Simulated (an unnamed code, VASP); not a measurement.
LiAl2B2 in VASP and in the unnamed code

File INCAR:

```
SYSTEM = LiAl2B2
PREC = Accurate ; ENCUT = 600
EDIFF = 1E-6 ; ISMEAR = 0
SIGMA = 0.1 ; LREAL = .FALSE.
LASPH = .TRUE. ; NELM = 80
ALGO = Normal ; ISIF = 3
LWAVE = .FALSE. ; LCHARG = .FALSE.
GGA = PE ; IBRION = 2
NSW = 90 ; EDIFFG = -0.04
```

KPOINTS

```
regular mesh
0
G
  6 6 2
  0 0 0
```

The input POSCAR:

```
LiAl2B2
1.0
    2.4921876900      0.0000000000      0.0000000000
   -1.2460938500      2.1582978500      0.0000000000
    0.0000000000      0.0000000000      8.3589332800
Li Al B
1 2 2
Direct
    0.0000000000      0.0000000000      0.0000000000
    0.0000000000      0.0000000000      0.5242700400
    0.3333333300      0.6666666700      0.7484480600
    0.3333333300      0.6666666700      0.1954892000
    0.6666666700      0.3333333300      0.3594698400
```

Input for the unnamed code:

```yaml
crystal:
  lattice:
    - [2.49218769, 0.0, 0.0]
    - [-1.24609385, 2.15829785, 0.0]
    - [0.0, 0.0, 8.35893328]
  atoms:
    - { symbol: Li, position: [0.0, 0.0, 0.0] }
    - { symbol: Al, position: [0.0, 0.0, 0.52427004] }
    - { symbol: Al, position: [0.33333333, 0.66666667, 0.74844806] }
    - { symbol: B, position: [0.33333333, 0.66666667, 0.1954892] }
    - { symbol: B, position: [0.66666667, 0.33333333, 0.35946984] }
basis:
  ecutwfc: 420
kpoints:
  mp_grid: { grid: [6, 6, 2] }
hamiltonian:
  xc: pbe
scf:
  occupations: { method: gaussian, width: 0.1 }
  lower_state_search: "off"
output:
  forces: true
  stress: true
  eigenvalues: true
relax:
  adjacent_minimum: "off"
  f_tol: 0.04
  max_steps: 70
  cell: { stress_tol: 0.4 }
```

Alike in both runs: task relaxation of cell and atoms; functional PBE; k mesh 6 × 6 × 2; occupations gaussian, width 0.1 eV; no spin polarisation.

```csv
,VASP,unnamed code
version,VASP 6.6.1,unnamed code
potentials or method,"VASP PAW PBE potentials, release 64 (Li_sv, Al, B), cutoff 600 eV","scalar-relativistic, plane waves, PAW"
valence electrons in the cell,15,15
```

|  | VASP | unnamed code | unnamed code less VASP |
| --- | --- | --- | --- |
| gap on the k mesh at the Fermi level, each at its own relaxed structure (eV) | none | none | - |
| relaxed volume (Å³/atom) | 12.04 | 12.08 | +0.038 |
| relaxed cell length with the largest relative difference (Å) | 2.994 | 2.999 | +0.0050 |

A gap of «none» marks a metal or a gap that the smearing closes.

The k mesh is coarse, so the values compare programs but aren't converged. Noted on VASP's run: the cutoff is short for stress, so the pressure is rough; the volume moved by over 15 %.

How long it took:

- unnamed code: 9.8 s of wall time on 1 thread of an Intel Xeon 6975P-C (Granite Rapids), started by `dft run input.yaml --threads 1 --pin off --max-ram 2048MiB --backend cpu --events-out ev --progress --plain --runs-dir out`.

Each run was timed once on a shared host, so it is rough. The unnamed code's time covers its whole relaxation, of 13 steps. The unnamed code was a development build.
